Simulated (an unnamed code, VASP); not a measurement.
## Two plane-wave programs on AlFe3B

```
Al Fe B
1.0
     3.82232    0.00000    0.00000
     0.00000    3.82232    0.00000
     0.00000    0.00000    3.82232
Al Fe B
1 3 1
Direct
  0.50000 0.50000 0.50000
  0.50000 0.00000 0.00000
  0.00000 0.50000 0.00000
  0.00000 0.00000 0.50000
  0.00000 0.00000 0.00000
```

Alike in both runs: task single point; functional r2SCAN; k mesh 10 × 10 × 10; occupations gaussian, width 0.1 eV; no spin polarisation.

|  | VASP | unnamed code |
| --- | --- | --- |
| version | VASP 6.6.1 | unnamed code |
| potentials or method | VASP PAW PBE potentials, release 64 (Al, Fe, B) | scalar-relativistic, plane waves, PAW |
| plane-wave cutoff (eV) | 520 | 500 |
| valence electrons in the cell | 30 | 54 |

The unnamed code gave:

```
gap on the k mesh at the Fermi level (eV) : none
pressure (GPa)                            : -12.5
```

Problem. What did VASP give for the same quantities?

Solution. gap on the k mesh at the Fermi level (eV): none; pressure (GPa): -12.0.

VASP's potentials were made for PBE, not for r2SCAN. A gap of «none» marks a metal or a gap that the smearing closes. With one functional, cell and mesh, what is left measures potentials, basis and numerics. VASP's potentials hold 30 valence electrons a cell and the unnamed code's 54, so a difference there can come from the potentials and not from the codes.

How long it took:

|  | VASP | unnamed code |
| --- | --- | --- |
| wall time | not given | 17 s |
| run on | 1 core | 1 thread |
| processor | Intel Xeon 6975P-C (Granite Rapids) | Arm Neoverse V1 |
| launch command | `mpirun -np 1 vasp_std > vasp.out` | `dft run input.yaml --threads 1 --pin off --max-ram 2560MiB --backend cpu --events-out ev --progress --plain --runs-dir out` |

Each run was timed once on a shared host, so it is rough. A time includes anything else that the run computed. The unnamed code was a development build.
